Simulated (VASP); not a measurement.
**NaLa: single point with PBE**

Crystal: NaLa.

```
La Na
1.0
     3.60625    0.00000    0.00000
    -1.80313    3.12310    0.00000
     0.00000    0.00000    6.48378
La Na
1 1
Direct
  0.33704 0.66761 0.50453
  0.00547 0.00303 0.00629
```

This cell differs from its parent crystal: atoms moved at random.

```yaml
Program: VASP 6.6.1
Task: single point
Functional: PBE
Potentials_or_basis: VASP PAW PBE potentials, release 64 (La, Na_sv)
Cutoff: 1130 eV
k_mesh: 9 × 9 × 4
Occupations: fermi-dirac, width 0.05 eV
Spin: no spin polarisation
Dipole_correction: no
Further_INCAR_settings: ALGO = Normal; EDIFF = 1e-06; NBANDS = 17
```

```yaml
Pressure: -0.2 GPa
Largest_force: 0.016 eV/Å
Band_gap_on_the_k_mesh: zero (bands 10 and 11 overlap by 0.55 eV)
```

Forces in eV/Å, atoms in the order of the input:
```
La   0.001  0.002  0.016
Na  -0.001 -0.002 -0.016
```

Stress tensor (GPa, compression positive):
```
-0.28  0.00  0.00
 0.00 -0.25  0.00
 0.00  0.00 -0.10
```

Levels at points of the mesh, in eV from the Fermi level:
| k point | band 6 | band 7 | band 8 | band 9 | band 10 | band 11 | band 12 | band 13 | band 14 | band 15 |
| --- | --- | --- | --- | --- | --- | --- | --- | --- | --- | --- |
| (0.00, 0.00, 0.00) | -16.89 | -16.02 | -16.02 | -3.27 | -1.21 | 0.77 | 1.13 | 1.66 | 1.69 | 1.69 |
| (0.00, 0.00, 0.50) | -16.90 | -16.02 | -16.02 | -2.33 | -2.04 | 0.02 | 1.13 | 1.39 | 1.68 | 1.69 |

Run time: 9.2 min on 1 thread of Intel(R) Xeon(R) Platinum 8259CL CPU @ 2.50GHz (Skylake/Cascade Lake), on a shared host, peak memory 0.9 GiB.

Caveat: the cell differs from its parent crystal (atoms moved at random); spin-orbit coupling is left out, which moves the levels of the heavy elements.
